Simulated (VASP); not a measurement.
Write the native input for VASP 6.6.1 that does the following.

| Item | Value |
| --- | --- |
| Task | dielectric tensor |
| Functional | PBE |
| Potentials or basis | VASP PAW PBE potentials, release 64 (Tl_d, Br) |
| Cutoff | 400 eV |
| k mesh | 7 × 7 × 7 |
| Occupations | gaussian, width 0.01 eV |
| Spin | no spin polarisation |
| Dipole correction | no |
| Further INCAR settings | ALGO = Normal; EDIFF = 1e-08 |

The structure of TlBr lies in POSCAR:

```
TlBr
1.0
    3.9800000000      0.0000000000      0.0000000000
    0.0000000000      3.9800000000      0.0000000000
    0.0000000000      0.0000000000      3.9800000000
Tl Br
1 1
Direct
    0.0000000000      0.0000000000      0.0000000000
    0.5000000000      0.5000000000      0.5000000000
```

The input as run:

INCAR

```
SYSTEM = TlBr
PREC     = Accurate       ! precision mode
ENCUT    = 400            ! plane-wave cutoff, eV
EDIFF    = 1E-8           ! SCF threshold, eV
ISMEAR   = 0              ! smearing method
SIGMA    = 0.01           ! smearing width, eV
LREAL    = .FALSE.        ! projectors in reciprocal space
LASPH    = .TRUE.         ! aspherical terms in the spheres
NELM     = 120            ! most SCF steps
ALGO     = Normal         ! electronic algorithm
ISIF     = 2              ! what is computed and relaxed
LWAVE    = .FALSE.        ! write WAVECAR
LCHARG   = .FALSE.        ! write CHGCAR
GGA      = PE             ! functional
LEPSILON = .TRUE.         ! dielectric tensor by DFPT
GGA_COMPAT= .FALSE.
```

KPOINTS

```
regular mesh
0
G
  7 7 7
  0 0 0
```

Potentials or basis: VASP PAW PBE potentials, release 64 (Tl_d, Br).

Run with:

```sh
$ cat potpaw_PBE.64/Tl_d/POTCAR potpaw_PBE.64/Br/POTCAR > POTCAR
$ mpirun -np 1 vasp_std > vasp.out
```

It gave:

The band gap on the k mesh is 2.30 eV, the electronic dielectric tensor (diagonal) is 6.02 and the born charges (mean of the diagonal) is Tl +2.11; Br -2.11 e.

Caveat: spin-orbit coupling is left out, which moves the levels of the heavy elements; an odd mesh through Γ misses points on the zone boundary, where band edges can lie.

Wall time 2.2 min on 1 thread of Intel(R) Xeon(R) Platinum 8259CL CPU @ 2.50GHz (Skylake/Cascade Lake), on a shared host, peak memory 0.21 GiB.
